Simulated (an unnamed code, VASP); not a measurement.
## Two plane-wave programs on CuO2

```
Cu O
1.0
     1.41261   -5.21075    0.00000
     1.41261    5.21075    0.00000
     0.00000    0.00000    4.34342
Cu O
2 4
Direct
  0.83275 0.16725 0.25000
  0.16725 0.83275 0.75000
  0.44851 0.55149 0.25000
  0.55149 0.44851 0.75000
  0.21103 0.78897 0.25000
  0.78897 0.21103 0.75000
```

Alike in both runs: task single point; functional PBEsol; k mesh 7 × 7 × 4; occupations gaussian, width 0.05 eV; collinear spin.

```csv
,VASP,unnamed code
version,VASP 6.6.1,unnamed code
potentials or method,"VASP PAW PBE potentials, release 64 (Cu, O)","scalar-relativistic, plane waves, PAW"
plane-wave cutoff (eV),520,420
valence electrons in the cell,46,62
```

The unnamed code gave:

```
gap on the k mesh at the Fermi level (eV)                     : none
pressure (GPa)                                                : -8.3
traceless stress, the component that is largest in VASP (GPa) : -2.15
rms of the force components (eV/Å)                            : 0.233
net moment per atom (μB)                                      : 0.09
size of the moment on the site where the two differ most (μB) : 0.35
```

Task: What did VASP give for the same quantities?

Result: gap on the k mesh at the Fermi level (eV): none; pressure (GPa): -7.8; traceless stress, the component that is largest in VASP (GPa): -0.73; rms of the force components (eV/Å): 0.159; net moment per atom (μB): 0.00; size of the moment on the site where the two differ most (μB): 0.00.

VASP's potentials were made for PBE, not for PBEsol. Site moments also hang on the region over which each program counts them. Atom by atom the forces differ by 0.081 eV/Å (rms over components). A gap of «none» marks a metal or a gap that the smearing closes. VASP's potentials hold 46 valence electrons a cell and the unnamed code's 62, so a difference there can come from the potentials and not from the codes.

The k mesh is coarse, so the values compare programs but aren't converged.

How long it took:

- unnamed code: 31 s of wall time on 1 thread of an Arm Neoverse V1, started by `dft run input.yaml --threads 1 --pin off --max-ram 2560MiB --backend cpu --events-out ev --progress --plain --runs-dir out`.

Each time is that of a single run on a shared host, so it is rough. A time includes anything else that the run computed. The unnamed code was a development build. These times show the scale of the cost.
